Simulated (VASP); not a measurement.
Runs of VASP 6.6.1 on Pd. The structure is that of space group Fm-3m (No. 225), or close to it. The cells are those of the table. 

```csv
task,cell,cutoff (eV),gap on the mesh (eV),pressure (GPa)
electric field gradients,"a = 2.733 Å, angles 60.0°, 1 atom",400,none,11.4
electric field gradients,"a = 2.771 Å, angles 60.0°, 1 atom",400,none,(a)
electric field gradients,"a = 2.844 Å, angles 60.0°, 1 atom",400,none,-8.8
relaxation of cell and atoms,"relaxed from a = 2.562 Å, angles 60.0°, 1 atom",500,none,0.0
```

Alike in all rows: level PBE; potentials or basis VASP PAW PBE potentials, release 64 (Pd); no spin polarisation; k mesh 19 × 19 × 19; smearing fermi-dirac 0.08 eV.

Question: Estimate the missing entries.

Answer: (a) 2.9.

Caveats: the cell stands under pressure (at least some runs); the cell stands under tension (at least some runs).

A k mesh can miss the band edges, and the runs leave out spin-orbit coupling on Pd.

A gap of «none» marks levels without a gap at the run's occupations.

Cost: 4 timed runs behind this took 16 s to 1.7 min of wall time each, on one MPI rank of Intel Xeon 8481C. For example: PBE cell relaxation, 1.7 min. Launch command: `mpirun -np 1 vasp_std > vasp.out`. The hosts were shared with other jobs, which can slow a run.
